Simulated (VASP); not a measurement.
# AlCu (Pm-3m) in VASP: vibrations by perturbation theory with PBEsol

Aim: the vibrations by perturbation theory of AlCu with PBEsol.

Everything below comes from runs of VASP 6.6.1. Logs are shortened: lines on timing, memory, paths and dates and some standing lists are left out, and cuts for length are marked.

### Step 1. The cell of the first run

It takes space group Pm-3m (No. 221, cubic). Conventional cell: a = 2.956 Å, b = 2.956 Å, c = 2.956 Å, α = 90.00°, β = 90.00°, γ = 90.00°. Within 3.4 Å of Al (site symmetry m-3m) lie 8 Cu at 2.56 Å and 6 Al at 2.96 Å. Cu (site symmetry m-3m) has 8 Al at 2.56 Å and 6 Cu at 2.96 Å within 3.4 Å.

### Step 2. Vibrations by perturbation theory, PBEsol

INCAR reads:

```
PREC = Accurate ; ENCUT = 520
EDIFF = 1E-8 ; ISMEAR = 0
SIGMA = 0.15 ; LREAL = F
LASPH = T ; NELM = 60
ALGO = Normal ; ISIF = 2
LWAVE = F ; LCHARG = F
GGA = PS ; IBRION = 8
NSW = 1
```

KPOINTS reads:

```
Automatic mesh
0
Gamma
  16 16 16
```

POSCAR reads:

```
AlCu
1.0
    2.9559960808      0.0000000000      0.0000000000
    0.0000000000      2.9559960808      0.0000000000
    0.0000000000      0.0000000000      2.9559960808
Al Cu
1 1
Direct
    0.0000000000      0.0000000000      0.0000000000
    0.5000000000      0.5000000000      0.5000000000
```

Potentials or basis: VASP PAW PBE potentials, release 64 (Al, Cu).

Command:

```sh
cat potpaw_PBE.64/Al/POTCAR potpaw_PBE.64/Cu/POTCAR > POTCAR
mpirun -np 1 vasp_std > vasp.out
```

OUTCAR:

```text
PREC = Accurate
   ENCUT = 520
   EDIFF = 1E-8
   ISMEAR = 0
   LREAL = F
   LASPH = T
   NELM = 60
   ISIF = 2
   GGA = PS
   IBRION = 8
   NSW = 1

 ion  position               nearest neighbor table
   1  0.000  0.000  0.000-   2 2.56   2 2.56   2 2.56   2 2.56   2 2.56   2 2.56   2 2.56   2 2.56

   2  0.500  0.500  0.500-   1 2.56   1 2.56   1 2.56   1 2.56   1 2.56   1 2.56   1 2.56   1 2.56

  LATTYP: Found a simple cubic cell.
 ALAT       =     2.9559960808

  Lattice vectors:

 A1 = (   2.9559960808,   0.0000000000,   0.0000000000)
 A2 = (   0.0000000000,   2.9559960808,   0.0000000000)
 A3 = (   0.0000000000,   0.0000000000,   2.9559960808)

Analysis of symmetry for initial positions (statically):
=====================================================================
 Subroutine PRICEL returns:
 Original cell was already a primitive cell.

 Routine SETGRP: Setting up the symmetry group for a
 simple cubic supercell.

 Subroutine GETGRP returns: Found 48 space group operations
 (whereof 48 operations were pure point group operations)
 out of a pool of 48 trial point group operations.

The static configuration has the point symmetry O_h .

Analysis of symmetry for dynamics (positions and initial velocities):
=====================================================================
 Subroutine PRICEL returns:
 Original cell was already a primitive cell.

 Routine SETGRP: Setting up the symmetry group for a
 simple cubic supercell.

 Subroutine GETGRP returns: Found 48 space group operations
 (whereof 48 operations were pure point group operations)
 out of a pool of 48 trial point group operations.

The dynamic configuration has the point symmetry O_h .

 Subroutine INISYM returns: Found 48 space group operations
 (whereof 48 operations are pure point group operations),
 and found     1 'primitive' translations

----------------------------------------------------------------------------------------

                                     Primitive cell

  volume of cell :      25.8292

  direct lattice vectors                    reciprocal lattice vectors
     2.955996081  0.000000000  0.000000000     0.338295442  0.000000000  0.000000000
     0.000000000  2.955996081  0.000000000     0.000000000  0.338295442  0.000000000
     0.000000000  0.000000000  2.955996081     0.000000000  0.000000000  0.338295442

  length of vectors
     2.955996081  2.955996081  2.955996081     0.338295442  0.338295442  0.338295442

  position of ions in fractional coordinates (direct lattice)
     0.000000000  0.000000000  0.000000000
     0.500000000  0.500000000  0.500000000

  ion indices of the primitive-cell ions
   primitive index   ion index
                 1           1
                 2           2

----------------------------------------------------------------------------------------

 KPOINTS: Automatic mesh

Automatic generation of k-mesh.
 Grid dimensions read from file:
 generate k-points for:   16   16   16

 Generating k-lattice:

  Cartesian coordinates                     Fractional coordinates (reciprocal lattice)
     0.021143465  0.000000000  0.000000000     0.062500000  0.000000000  0.000000000
     0.000000000  0.021143465  0.000000000     0.000000000  0.062500000  0.000000000
     0.000000000  0.000000000  0.021143465     0.000000000  0.000000000  0.062500000

  Length of vectors
     0.021143465  0.021143465  0.021143465

  Shift w.r.t. Gamma in fractional coordinates (k-lattice)
     0.000000000  0.000000000  0.000000000

 Subroutine IBZKPT returns following result:
[... 83 lines left out ...]
  volume of cell :       25.83
 maximum number of plane-waves:       739
 NGX is ok and might be reduce to    24

--------------------------------------- Ionic step        1  -------------------------------------------

 number of electron      14.0000015 magnetization

 Free energy of the ion-electron system (eV)
  ---------------------------------------------------
  ext. energy  EPLUGINS =         0.00000000
  ---------------------------------------------------
  free energy    TOTEN  =        -8.71723828 eV

  energy without entropy =       -8.71085243  energy(sigma->0) =       -8.71404535

 E-fermi :   9.5239     XC(G=0): -11.8064

 val. band max:        9.4936184077   @ k =   0.5000   0.5000   0.0625
 cond. band min:       9.5297204504   @ k =   0.3750   0.3750   0.1875
 fundamental gap:      0.0361020427
 Fermi energy:         9.5239456731

 k-point     1 :       0.0000    0.0000    0.0000
  band No.  band energies     occupation
      1      -2.3303      2.00000
      2       4.3828      2.00000
      3       4.3828      2.00000
      4       5.4682      2.00000
      5       5.4682      2.00000
      6       5.4682      2.00000
      7      13.4222      0.00000
      8      13.4222      0.00000
      9      13.4222      0.00000
     10      15.8666      0.00000
     11      15.8666      0.00000
[... 309 lines left out ...]
 k-point    24 :       0.5000    0.1250    0.0000
  band No.  band energies     occupation
      1       1.9018      2.00000
      2       1.9802      2.00000
      3       4.7187      2.00000
      4       5.0236      2.00000
      5       5.0238      2.00000
      6       5.4613      2.00000
      7       6.2567      2.00000
      8      14.8649      0.00000
      9      15.4962      0.00000
     10      18.0589      0.00000
     11      18.4459      0.00000

 [... further k-points ...]

------------------------ aborting loop because EDIFF is reached ----------------------------------------

  FORCE on cell =-STRESS in cart. coord.  units (eV):
  Direction    XX          YY          ZZ          XY          YZ          ZX
  --------------------------------------------------------------------------------------
  -------------------------------------------------------------------------------------
  Total        0.0720203      0.0720203      0.0720203      0.0000000      0.0000000      0.0000000
  in kB        4.4673913      4.4673913      4.4673913      0.0000000      0.0000000      0.0000000
  external PRESSURE =       4.4673913 kB  Pullay stress =       0.0000000 kB

 VOLUME and BASIS-vectors are now :
 -----------------------------------------------------------------------------
  energy-cutoff  :      520.00
  volume of cell :       25.83
      direct lattice vectors                 reciprocal lattice vectors
     2.955996081  0.000000000  0.000000000     0.338295442  0.000000000  0.000000000
     0.000000000  2.955996081  0.000000000     0.000000000  0.338295442  0.000000000
     0.000000000  0.000000000  2.955996081     0.000000000  0.000000000  0.338295442

 POSITION                                       TOTAL-FORCE (eV/Angst)
 -----------------------------------------------------------------------------------
      0.00000      0.00000      0.00000         0.000000      0.000000      0.000000
      1.47800      1.47800      1.47800         0.000000      0.000000      0.000000
 -----------------------------------------------------------------------------------
    total drift:                                0.000000      0.000000     -0.000000

  FREE ENERGIE OF THE ION-ELECTRON SYSTEM (eV)
  ---------------------------------------------------
  free  energy   TOTEN  =        -8.7172382784 eV

  energy  without entropy=       -8.7108524283  energy(sigma->0) =       -8.71404535

[... ionic steps 2 to 3 ...]

--------------------------------------- Ionic step        4  -------------------------------------------

------------------------ aborting loop because EDIFF is reached ----------------------------------------

[... ionic steps 5 to 6 ...]

--------------------------------------- Ionic step        7  -------------------------------------------

 Free energy of the ion-electron system (eV)
  ---------------------------------------------------
  ---------------------------------------------------
  free energy    TOTEN  =        -0.23932618 eV

  energy without entropy =       -0.23932618

------------------------ aborting loop because EDIFF is reached ----------------------------------------

 INTERNAL STRAIN TENSOR  FOR ION    2  DIRECTION 1   (eV/Angst):
 -----------------------------------------------------------------------------
     0.07765 -0.00000 -0.00000
     0.00000 -0.00588  0.00000
     0.00000  0.00000 -0.00588

 INTERNAL STRAIN TENSOR FOR ION    2 for displacements in x,y,z  (eV/Angst):
          X           Y           Z          XY          YZ          ZX
  --------------------------------------------------------------------------------
  x     0.00000     0.00000     0.00000     0.00000     0.00000     0.00000
  y     0.00000     0.00000     0.00000     0.00000     0.00000     0.00000
  z     0.00000     0.00000     0.00000     0.00000     0.00000     0.00000

 SECOND DERIVATIVES (NOT SYMMETRIZED)
 ------------------------------------
               1X          1Y          1Z          2X          2Y          2Z
  1X    -4.497413    0.000000    0.000000    4.497413   -0.000000    0.000000
  1Y     0.000000   -4.497413    0.000000   -0.000000    4.497413   -0.000000
  1Z     0.000000    0.000000   -4.497413   -0.000000   -0.000000    4.497413
  2X     4.529845   -0.000000    0.000000   -4.529845    0.000000   -0.000000
  2Y    -0.000000    4.529845   -0.000000    0.000000   -4.529845    0.000000
  2Z    -0.000000   -0.000000    4.529845    0.000000    0.000000   -4.529845

 Eigenvectors and eigenvalues of the dynamical matrix
 ----------------------------------------------------

   1 f  =    7.626317 THz    47.917560 2PiTHz  254.386540 cm-1    31.539897 meV
             X         Y         Z           dx          dy          dz
      0.000000  0.000000  0.000000     0.836929   -0.000000    0.000000
      1.477998  1.477998  1.477998    -0.547312    0.000000    0.000000
[... 21 lines left out ...]
   6 f/i=    0.012551 THz     0.078858 2PiTHz    0.418643 cm-1     0.051905 meV
             X         Y         Z           dx          dy          dz
      0.000000  0.000000  0.000000    -0.064225    0.265842    0.474082
      1.477998  1.477998  1.477998    -0.098210    0.406515    0.724948

--------------------------------------------------------------------------------------------------------

 ELASTIC MODULI CONTR FROM IONIC RELAXATION (kBar)
 Direction    XX          YY          ZZ          XY          YZ          ZX
 --------------------------------------------------------------------------------
 XX           0.0000      0.0000      0.0000      0.0000      0.0000      0.0000
 YY           0.0000      0.0000      0.0000      0.0000      0.0000      0.0000
 ZZ           0.0000      0.0000      0.0000      0.0000      0.0000      0.0000
 XY           0.0000      0.0000      0.0000      0.0000      0.0000      0.0000
 YZ           0.0000      0.0000      0.0000      0.0000      0.0000      0.0000
 ZX           0.0000      0.0000      0.0000      0.0000      0.0000      0.0000
 --------------------------------------------------------------------------------
```

It took 3.5 min on 1 thread of Intel Xeon Platinum 8259CL at 2.50GHz (Skylake/Cascade Lake), shared host; peak memory 0.38 GiB.

What came out:

```yaml
Highest_phonon_frequency_at_Γ: 254 cm⁻¹
```

Phonon frequencies in cm⁻¹ (negative: imaginary):
| q point | frequencies |
| --- | --- |
| (0.000, 0.000, 0.000) | 0 0 0 254 254 254 |

Caveat: the PAW data sets were made with another functional, which shifts forces and pressure a little.
